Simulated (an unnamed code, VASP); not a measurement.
# One calculation of NaYbF3, two programs

Contents of INCAR:

```
PREC = Accurate
ENCUT = 600
EDIFF = 1E-6
ISMEAR = 0
SIGMA = 0.1
LREAL = F
LASPH = T
NELM = 100
ALGO = Normal
ISIF = 3
LWAVE = F
LCHARG = F
GGA = PE
IBRION = 2
NSW = 100
EDIFFG = -0.01
```

KPOINTS

```
Automatic mesh
0
Gamma
  10 10 10
```

Contents of POSCAR:

```
NaYbF3
1.0
    4.0699289600      0.0000000000      0.0000000000
    0.0000000000      4.0699289600      0.0000000000
    0.0000000000      0.0000000000      4.0699289600
Na Yb F
1 1 3
Direct
    0.5000000000      0.5000000000      0.5000000000
    0.0000000000      0.0000000000      0.0000000000
    0.0000000000      0.5000000000      0.5000000000
    0.5000000000      0.0000000000      0.5000000000
    0.5000000000      0.5000000000      0.0000000000
```

Input for the unnamed code:

```yaml
crystal:
  lattice:
    - [4.06992896, 0.0, 0.0]
    - [0.0, 4.06992896, 0.0]
    - [0.0, 0.0, 4.06992896]
  atoms:
    - { symbol: Na, position: [0.5, 0.5, 0.5] }
    - { symbol: Yb, position: [0.0, 0.0, 0.0] }
    - { symbol: F, position: [0.0, 0.5, 0.5] }
    - { symbol: F, position: [0.5, 0.0, 0.5] }
    - { symbol: F, position: [0.5, 0.5, 0.0] }
basis:
  ecutwfc: 420
kpoints:
  mp_grid: { grid: [10, 10, 10] }
hamiltonian:
  xc: pbe
scf:
  occupations: { method: gaussian, width: 0.1 }
output:
  forces: true
  stress: true
  eigenvalues: true
  write_density: true
  write_potential: true
  elf: true
  volumetric_format: npy
relax:
  adjacent_minimum: "off"
  f_tol: 0.01
  max_steps: 80
  cell: { stress_tol: 0.05 }
```

Change from the starting cell: species swapped into the LaTiO3 type (Pm-3m, No. 221).

Alike in both runs: task relaxation of cell and atoms; functional PBE; k mesh 10 × 10 × 10; occupations gaussian, width 0.1 eV; no spin polarisation.

```csv
,VASP,unnamed code
version,VASP 6.6.1,unnamed code
potentials or method,"VASP PAW PBE potentials, release 64 (Na_pv, Yb, F)","scalar-relativistic, plane waves, PAW"
plane-wave cutoff (eV),600,420
valence electrons in the cell,52,54
```

|  | VASP | unnamed code | unnamed code less VASP |
| --- | --- | --- | --- |
| gap on the k mesh at the Fermi level, each at its own relaxed structure (eV) | none | none | - |
| relaxed volume (Å³/atom) | 13.97 | 13.96 | -0.008 |
| relaxed length of the cell vector where the two differ most in proportion (Å) | 4.118 | 4.117 | -0.0007 |

A gap of «none» marks a metal or a gap that the smearing closes. VASP's potentials hold 52 valence electrons a cell and the unnamed code's 54, so a difference there can come from the potentials and not from the codes.

Spin-orbit coupling is off throughout.

Cost of the runs:

- unnamed code: 110 s of wall time on 1 thread of an Arm Neoverse N1, started by `dft run input.yaml --threads 1 --pin off --max-ram 2048MiB --backend cpu --events-out ev --progress --plain --runs-dir out`.

Each run was timed once on a host shared with other jobs, which can slow it. The unnamed code's time covers its whole relaxation, of 6 steps. The unnamed code was a development build. These times show the scale of the cost.
